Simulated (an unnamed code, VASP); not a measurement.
**Ba6HfO8: VASP beside the unnamed code**

```
CELL_PARAMETERS angstrom
0.00000 5.44163 5.44163
5.44163 0.00000 5.44163
5.44163 5.44163 0.00000
ATOMIC_POSITIONS crystal
Ba 0.50000 0.00000 0.00000
Ba 0.50000 0.00000 0.50000
Ba 0.00000 0.00000 0.50000
Ba 0.50000 0.50000 0.00000
Ba 0.00000 0.50000 0.00000
Ba 0.00000 0.50000 0.50000
Hf 0.00000 0.00000 0.00000
O 0.80155 0.19845 0.19845
O 0.25000 0.25000 0.25000
O 0.19845 0.80155 0.19845
O 0.19845 0.19845 0.80155
O 0.80155 0.80155 0.19845
O 0.80155 0.19845 0.80155
O 0.75000 0.75000 0.75000
O 0.19845 0.80155 0.80155
```

Alike in both runs: task electric field gradients; functional r2SCAN; k mesh 4 × 4 × 4; occupations fermi-dirac, width 0.02 eV; no spin polarisation.

|  | VASP | unnamed code |
| --- | --- | --- |
| version | VASP 6.6.1 | unnamed code |
| potentials or method | VASP PAW PBE potentials, release 64 (Ba_sv, Hf_pv, O) | plane-wave PAW, scalar-relativistic |
| plane-wave cutoff (eV) | 520 | 500 |
| valence electrons in the cell | 118 | 134 |

|  | VASP | unnamed code | unnamed code less VASP |
| --- | --- | --- | --- |
| gap on the k mesh at the Fermi level (eV) | 2.67 | 2.77 | +0.094 |
| pressure (GPa) | -1.5 | -2.6 | -1.11 |
| rms of the force components (eV/Å) | 0.083 | 0.029 | -0.0548 |
| size of Vzz on the site where it differs most (V/Å²) | 193.7 | 185.1 | -8.54 |

VASP's potentials were made for PBE, not for r2SCAN. Atom by atom the forces differ by 0.055 eV/Å (rms over components). VASP's potentials hold 118 valence electrons a cell and the unnamed code's 134, so a difference there can come from the potentials and not from the codes.

Spin-orbit coupling is off throughout.

Cost of the runs:

|  | VASP | unnamed code |
| --- | --- | --- |
| wall time | not given | 30 s |
| run on | 1 core | 1 thread |
| processor | Intel Xeon Platinum 8259CL (Skylake/Cascade Lake) | Intel Xeon Platinum 8488C (Sapphire Rapids) |
| launch command | `mpirun -np 1 vasp_std > vasp.out` | `dft run input.yaml --threads 1 --pin off --max-ram 2560MiB --backend cpu --events-out ev --progress --plain --runs-dir out` |

Each time is that of a single run on a shared host, so it is rough. A time includes anything else that the run computed. The unnamed code was a development build. These times show the scale of the cost.
